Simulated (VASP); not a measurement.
# H (Pm-3m) in VASP: further runs

H is run at these levels: PBE; tasks: vibrations by perturbation theory.

Everything below comes from runs of VASP 6.6.1. Logs are shortened: lines on timing, memory, paths and dates and some standing lists are left out, and cuts for length are marked.

**1. The cell of the first run**

It takes space group Pm-3m (No. 221, cubic). The conventional cell has a = 3.000 Å, b = 3.000 Å, c = 3.000 Å, α = 90.00°, β = 90.00°, γ = 90.00°. Within 3.9 Å of H (site symmetry m-3m) lie 6 H at 3.00 Å.

**2. Vibrations by perturbation theory, PBE, collinear spin**

The input, INCAR:

```
ALGO = Normal ; EDIFF = 1E-8
ENCUT = 500 ; GGA = PE
GGA_COMPAT = False ; IBRION = 8
ISIF = 2 ; ISMEAR = -1
ISPIN = 2 ; LASPH = True
LCHARG = False ; LORBIT = 11
LREAL = False ; LWAVE = False
MAGMOM = 1 ; NBANDS = 10
NELM = 200 ; NSW = 1
PREC = Accurate ; SIGMA = 0.1
```

The input, KPOINTS:

```
k-points
0
Gamma
  6 6 6
```

The input, POSCAR:

```
H
1.0
    3.0000000000      0.0000000000      0.0000000000
    0.0000000000      3.0000000000      0.0000000000
    0.0000000000      0.0000000000      3.0000000000
H
1
Direct
    0.0000000000      0.0000000000      0.0000000000
```

Potentials or basis: VASP PAW PBE potentials, release 64 (H).

Launch:

```bash
> cat potpaw_PBE.64/H/POTCAR > POTCAR
> mpirun -np 1 vasp_std > vasp.out
```

OUTCAR:

```text
EDIFF = 1E-8
   ENCUT = 500
   GGA = PE
   IBRION = 8
   ISIF = 2
   ISMEAR = -1
   ISPIN = 2
   LASPH = True
   LORBIT = 11
   LREAL = False
   NELM = 200
   NSW = 1
   PREC = Accurate

 ion  position               nearest neighbor table
   1  0.000  0.000  0.000-

  LATTYP: Found a simple cubic cell.
 ALAT       =     3.0000000000

  Lattice vectors:

 A1 = (   3.0000000000,   0.0000000000,   0.0000000000)
 A2 = (   0.0000000000,   3.0000000000,   0.0000000000)
 A3 = (   0.0000000000,   0.0000000000,   3.0000000000)

Analysis of symmetry for initial positions (statically):
=====================================================================
 Subroutine PRICEL returns:
 Original cell was already a primitive cell.

 Routine SETGRP: Setting up the symmetry group for a
 simple cubic supercell.

 Subroutine GETGRP returns: Found 48 space group operations
 (whereof 48 operations were pure point group operations)
 out of a pool of 48 trial point group operations.

The static configuration has the point symmetry O_h .

Analysis of symmetry for dynamics (positions and initial velocities):
=====================================================================
 Subroutine PRICEL returns:
 Original cell was already a primitive cell.

 Routine SETGRP: Setting up the symmetry group for a
 simple cubic supercell.

 Subroutine GETGRP returns: Found 48 space group operations
 (whereof 48 operations were pure point group operations)
 out of a pool of 48 trial point group operations.

The dynamic configuration has the point symmetry O_h .

Analysis of structural, dynamic, and magnetic symmetry:
=====================================================================
 Subroutine PRICEL returns:
 Original cell was already a primitive cell.

 Routine SETGRP: Setting up the symmetry group for a
 simple cubic supercell.

[... 684 lines left out ...]
  -------------------------------------------------------------------------------------
  Total        0.1426664      0.1426664      0.1426664     -0.0000000      0.0000000     -0.0000000
  in kB        8.4658114      8.4658114      8.4658114     -0.0000000      0.0000000     -0.0000000
  external PRESSURE =       8.4658114 kB  Pullay stress =       0.0000000 kB

 VOLUME and BASIS-vectors are now :
 -----------------------------------------------------------------------------
  energy-cutoff  :      500.00
  volume of cell :       27.00
      direct lattice vectors                 reciprocal lattice vectors
     3.000000000  0.000000000  0.000000000     0.333333333  0.000000000  0.000000000
     0.000000000  3.000000000  0.000000000     0.000000000  0.333333333  0.000000000
     0.000000000  0.000000000  3.000000000     0.000000000  0.000000000  0.333333333

 POSITION                                       TOTAL-FORCE (eV/Angst)
 -----------------------------------------------------------------------------------
      0.00000      0.00000      0.00000         0.000000      0.000000      0.000000
 -----------------------------------------------------------------------------------
    total drift:                                0.000000      0.000000      0.000000

  FREE ENERGIE OF THE ION-ELECTRON SYSTEM (eV)
  ---------------------------------------------------
  free  energy   TOTEN  =        -1.0711941037 eV

  energy  without entropy=       -1.0711941036  energy(sigma->0) =       -1.07119410

[... ionic steps 2 to 3 ...]

--------------------------------------- Ionic step        4  -------------------------------------------

 Free energy of the ion-electron system (eV)
  ---------------------------------------------------
  ---------------------------------------------------
  free energy    TOTEN  =        -0.01541243 eV

  energy without entropy =       -0.01541243

------------------------ aborting loop because EDIFF is reached ----------------------------------------

 INTERNAL STRAIN TENSOR  FOR ION    1  DIRECTION 1   (eV/Angst):
 -----------------------------------------------------------------------------
    -0.00618  0.00000 -0.00000
     0.00000  0.00030  0.00000
    -0.00000  0.00000  0.00030

 INTERNAL STRAIN TENSOR FOR ION    1 for displacements in x,y,z  (eV/Angst):
          X           Y           Z          XY          YZ          ZX
  --------------------------------------------------------------------------------
  x     0.00000     0.00000     0.00000     0.00000     0.00000     0.00000
  y     0.00000     0.00000     0.00000     0.00000     0.00000     0.00000
  z     0.00000     0.00000     0.00000     0.00000     0.00000     0.00000

 SECOND DERIVATIVES (NOT SYMMETRIZED)
 ------------------------------------
               1X          1Y          1Z
  1X    -0.004283    0.000000    0.000000
  1Y     0.000000   -0.004283    0.000000
  1Z     0.000000    0.000000   -0.004283

 Eigenvectors and eigenvalues of the dynamical matrix
 ----------------------------------------------------

   1 f  =    1.023156 THz     6.428678 2PiTHz   34.128806 cm-1     4.231431 meV
             X         Y         Z           dx          dy          dz
      0.000000  0.000000  0.000000     1.000000    0.000000    0.000000

   2 f  =    1.023156 THz     6.428678 2PiTHz   34.128806 cm-1     4.231431 meV
             X         Y         Z           dx          dy          dz
      0.000000  0.000000  0.000000     0.000000    1.000000    0.000000

   3 f  =    1.023156 THz     6.428678 2PiTHz   34.128806 cm-1     4.231431 meV
             X         Y         Z           dx          dy          dz
      0.000000  0.000000  0.000000     0.000000    0.000000    1.000000

--------------------------------------------------------------------------------------------------------

 ELASTIC MODULI CONTR FROM IONIC RELAXATION (kBar)
 Direction    XX          YY          ZZ          XY          YZ          ZX
 --------------------------------------------------------------------------------
 XX           0.0000      0.0000      0.0000      0.0000      0.0000      0.0000
 YY           0.0000      0.0000      0.0000      0.0000      0.0000      0.0000
 ZZ           0.0000      0.0000      0.0000      0.0000      0.0000      0.0000
 XY           0.0000      0.0000      0.0000      0.0000      0.0000      0.0000
 YZ           0.0000      0.0000      0.0000      0.0000      0.0000      0.0000
 ZX           0.0000      0.0000      0.0000      0.0000      0.0000      0.0000
 --------------------------------------------------------------------------------

 total charge

# of ion       s       p       d       tot
------------------------------------------
    1        0.387   0.000   0.000   0.387

 magnetization (x)

# of ion       s       p       d       tot
------------------------------------------
    1        0.387   0.000   0.000   0.387
```

Run time: 45 s. Hardware: 1 thread of Intel Xeon 8481C, shared host; peak memory 0.17 GiB.

Results:

```yaml
Net_moment: 1.00 μB per cell
Site_moments: H +0.39 μB
Valence_electrons_inside_the_program's_atomic_spheres: H 0.39
```

Caveat: the nearest neighbours stand farther apart than a usual bond.

**3. Vibrations by perturbation theory, PBE, collinear spin**

The input, INCAR:

```
  ALGO = Normal
  EDIFF = 1E-8
  ENCUT = 500
  GGA = PE
  GGA_COMPAT = False
  IBRION = 8
  ISIF = 2
  ISMEAR = -1
  ISPIN = 2
  LASPH = True
  LCHARG = False
  LORBIT = 11
  LREAL = False
  LWAVE = False
  MAGMOM = 1
  NELM = 200
  NSW = 1
  PREC = Accurate
  SIGMA = 0.1
```

The input, KPOINTS:

```
k-points
0
Gamma
  12 12 12
```

POSCAR is that of step 2.

Potentials or basis: VASP PAW PBE potentials, release 64 (H).

Launch:

```bash
> cat potpaw_PBE.64/H/POTCAR > POTCAR
> mpirun -np 1 vasp_std > vasp.out
```

OUTCAR:

```text
EDIFF = 1E-8
   ENCUT = 500
   GGA = PE
   IBRION = 8
   ISIF = 2
   ISMEAR = -1
   ISPIN = 2
   LASPH = True
   LORBIT = 11
   LREAL = False
   NELM = 200
   NSW = 1
   PREC = Accurate

 ion  position               nearest neighbor table
   1  0.000  0.000  0.000-

  LATTYP: Found a simple cubic cell.
 ALAT       =     3.0000000000

  Lattice vectors:

 A1 = (   3.0000000000,   0.0000000000,   0.0000000000)
 A2 = (   0.0000000000,   3.0000000000,   0.0000000000)
 A3 = (   0.0000000000,   0.0000000000,   3.0000000000)

Analysis of symmetry for initial positions (statically):
=====================================================================
 Subroutine PRICEL returns:
 Original cell was already a primitive cell.

 Routine SETGRP: Setting up the symmetry group for a
 simple cubic supercell.

 Subroutine GETGRP returns: Found 48 space group operations
 (whereof 48 operations were pure point group operations)
[... 620 lines left out ...]

 INTERNAL STRAIN TENSOR  FOR ION    1  DIRECTION 1   (eV/Angst):
 -----------------------------------------------------------------------------
    -0.00675  0.00000  0.00000
     0.00000  0.00032  0.00000
     0.00000  0.00000  0.00032

 INTERNAL STRAIN TENSOR FOR ION    1 for displacements in x,y,z  (eV/Angst):
          X           Y           Z          XY          YZ          ZX
  --------------------------------------------------------------------------------
  x     0.00000     0.00000     0.00000     0.00000     0.00000     0.00000
  y     0.00000     0.00000     0.00000     0.00000     0.00000     0.00000
  z     0.00000     0.00000     0.00000     0.00000     0.00000     0.00000

 SECOND DERIVATIVES (NOT SYMMETRIZED)
 ------------------------------------
               1X          1Y          1Z
  1X    -0.004178    0.000000    0.000000
  1Y     0.000000   -0.004178    0.000000
  1Z     0.000000    0.000000   -0.004178

 Eigenvectors and eigenvalues of the dynamical matrix
 ----------------------------------------------------

   1 f  =    1.010504 THz     6.349181 2PiTHz   33.706772 cm-1     4.179105 meV
             X         Y         Z           dx          dy          dz
      0.000000  0.000000  0.000000     0.992988   -0.118213    0.000000

   2 f  =    1.010504 THz     6.349181 2PiTHz   33.706772 cm-1     4.179105 meV
             X         Y         Z           dx          dy          dz
      0.000000  0.000000  0.000000     0.000000    0.000000    1.000000

   3 f  =    1.010504 THz     6.349181 2PiTHz   33.706772 cm-1     4.179105 meV
             X         Y         Z           dx          dy          dz
      0.000000  0.000000  0.000000    -0.118213   -0.992988    0.000000

--------------------------------------------------------------------------------------------------------

 ELASTIC MODULI CONTR FROM IONIC RELAXATION (kBar)
 Direction    XX          YY          ZZ          XY          YZ          ZX
 --------------------------------------------------------------------------------
 XX           0.0000      0.0000      0.0000      0.0000      0.0000      0.0000
 YY           0.0000      0.0000      0.0000      0.0000      0.0000      0.0000
 ZZ           0.0000      0.0000      0.0000      0.0000      0.0000      0.0000
 XY           0.0000      0.0000      0.0000      0.0000      0.0000      0.0000
 YZ           0.0000      0.0000      0.0000      0.0000      0.0000      0.0000
 ZX           0.0000      0.0000      0.0000      0.0000      0.0000      0.0000
 --------------------------------------------------------------------------------

 total charge

# of ion       s       p       d       tot
------------------------------------------
    1        0.387   0.000   0.000   0.387

 magnetization (x)

# of ion       s       p       d       tot
------------------------------------------
    1        0.387   0.000   0.000   0.387
```

OSZICAR:

```text
N       E                     dE             d eps       ncg     rms          rms(c)
DAV:   1    -0.952058228633E+00   -0.95206E+00   -0.20144E+02  1680   0.118E+02
DAV:   2    -0.107549465447E+01   -0.12344E+00   -0.12344E+00  2220   0.574E+00
DAV:   3    -0.107577629360E+01   -0.28164E-03   -0.28164E-03  2075   0.283E-01
[... 38 lines left out ...]
RMM:  12    -0.154112237748E-01   -0.37410E-05   -0.94459E-11  8356   0.583E-05    0.455E-06
RMM:  13    -0.154105700550E-01    0.65372E-06   -0.64706E-11  8093   0.746E-05    0.298E-06
RMM:  14    -0.154118047092E-01   -0.12347E-05    0.11121E-10  8150   0.240E-05    0.432E-06
RMM:  15    -0.154120045669E-01   -0.19986E-06   -0.36745E-11  8306   0.139E-05    0.435E-06
RMM:  16    -0.154120014900E-01    0.30769E-08    0.76504E-12  7311   0.282E-06    0.460E-06
 Linear response finished
```

Wall time 54 s (1 thread of Intel Xeon 8481C, shared host); peak memory 0.22 GiB.

Results:

```
Net moment                                            : 1.00 μB per cell
Site moments                                          : H +0.39 μB
Valence electrons inside the program's atomic spheres : H 0.39
```

Caveat: the nearest neighbours stand farther apart than a usual bond.
